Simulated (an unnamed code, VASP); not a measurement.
**One calculation of SnO2, two programs**

File INCAR:

```
SYSTEM = SnO2
PREC = Accurate
ENCUT = 520
EDIFF = 1E-6
ISMEAR = 0
SIGMA = 0.05
LREAL = .False.
LASPH = .True.
NELM = 100
ALGO = Normal
ISIF = 2
LWAVE = .False.
LCHARG = .True.
GGA = PE
LELF = .True.
LVHAR = .True.
NBANDS = 35
```

Contents of KPOINTS:

```
Automatic mesh
0
Gamma
  6 6 8
  0 0 0
```

POSCAR

```
SnO2
1.0
    4.8804606745      0.0000000000      0.0000000000
    0.0000000000      4.8804744875      0.0000000000
    0.0000000000      0.0000000000      3.1683950699
Sn O
2 4
Direct
    0.5000000000      0.5000000000      0.5000000000
    0.0000000000      0.0000000000      0.0000000000
    0.2699560347      0.2700139271      0.0000000000
    0.7699560347      0.2299860729      0.5000000000
    0.2300439653      0.7700139271      0.5000000000
    0.7300439653      0.7299860729      0.0000000000
```

Input for the unnamed code:

```yaml
crystal:
  lattice:
    - [4.8804606745, 0.0, 0.0]
    - [0.0, 4.8804744875, 0.0]
    - [0.0, 0.0, 3.1683950699]
  atoms:
    - { symbol: Sn, position: [0.5, 0.5, 0.5] }
    - { symbol: Sn, position: [0.0, 0.0, 0.0] }
    - { symbol: O, position: [0.2699560347, 0.2700139271, 0.0] }
    - { symbol: O, position: [0.7699560347, 0.2299860729, 0.5] }
    - { symbol: O, position: [0.2300439653, 0.7700139271, 0.5] }
    - { symbol: O, position: [0.7300439653, 0.7299860729, 0.0] }
basis:
  ecutwfc: 520.0
kpoints:
  mp_grid: { grid: [6, 6, 8] }
hamiltonian:
  xc: pbe
  pseudopotentials: { kind: paw, paw: { folder: soft_1 } }
scf:
  occupations: { method: gaussian, width: 0.05 }
output:
  forces: true
  stress: true
  eigenvalues: true
```

Alike in both runs: task single point; functional PBE; k mesh 6 × 6 × 8; occupations gaussian, width 0.05 eV; no spin polarisation.

```csv
,VASP,unnamed code
version,VASP 6.6.1,unnamed code
potentials or method,"VASP PAW PBE potentials, release 64 (Sn_d, O)","scalar-relativistic, plane waves, PAW"
plane-wave cutoff (eV),520,520
valence electrons in the cell,52,52
```

```tsv
	VASP	unnamed code	unnamed code less VASP
gap on the k mesh at the Fermi level (eV)	0.10	0.08	-0.014
least direct gap on the mesh (eV)	0.10	0.08	-0.014
pressure (GPa)	8.9	8.5	-0.40
traceless stress, the component that is largest in VASP (GPa)	-3.20	-3.00	+0.198
rms of the force components (eV/Å)	2.096	2.076	-0.0202
```

Atom by atom the forces differ by 0.020 eV/Å (rms over components).

How long it took:

|  | unnamed code | VASP |
| --- | --- | --- |
| wall time | 2.3 s | not given |
| run on | 2 threads | 1 core |
| processor | AMD EPYC 9R45 (Zen 5) | AMD EPYC 9R45 (Zen 5) |
| launch command | `dft run input.yaml --threads 2 --pin off --max-ram 4096MiB --backend cpu --events-out ev --progress --plain --runs-dir out` | `mpirun -np 1 vasp_std > vasp.out` |

Each run was timed once on a shared host, so it is rough. A run may also have computed things that aren't shown. The unnamed code was a development build. These times show the scale of the cost.
